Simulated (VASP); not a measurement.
CdI:

```
Cd I
1.0
     0.00000    3.22990    3.22990
     3.22990    0.00000    3.22990
     3.22990    3.22990    0.00000
Cd I
1 1
Direct
  0.00000 0.00000 0.00000
  0.50000 0.50000 0.50000
```

```yaml
Program: VASP 6.6.1
Task: relaxation of cell and atoms
Functional: PBE
Potentials_or_basis: VASP PAW PBE potentials, release 64 (Cd, I)
Cutoff: 600 eV
k_mesh: 16 × 16 × 16
Occupations: gaussian, width 0.1 eV
Spin: no spin polarisation
```

At the start: pressure 1.1 GPa; volume 33.70 Å³/atom.

**Question.** How do energy, volume and symmetry change on relaxing?

**Answer.** Over 3 steps the energy falls by 4.8 meV/atom and the volume is 35.23 Å³/atom (+4.5 %); space group Fm-3m (No. 225, to 0.1 Å) before and after.

Step by step:
```csv
step,energy change (eV),largest force (eV/Å),pressure (GPa),volume (Å³)
1,0.0000,0.0000,1.08,67.39
2,-0.0090,0.0000,0.25,69.62
3,-0.0096,0.0000,-0.02,70.46
```

Final structure:
```xyz
2
Lattice="0.0000 3.2782 3.2782 3.2782 0.0000 3.2782 3.2782 3.2782 0.0000" Properties=species:S:1:pos:R:3 pbc="T T T"
Cd    0.0000    0.0000    0.0000
I     3.2782    3.2782    3.2782
```

Caveat: an odd number of electrons without spin polarisation forces a metal; a magnetic or distorted state may lie lower.

Time and hardware: the PBE cell relaxation behind this (2 atoms in its input) took 2.1 min on one MPI rank of Intel Xeon 6975P-C (Granite Rapids). Command: `mpirun -np 1 vasp_std > vasp.out`. The host was shared with other jobs, which can slow a run.
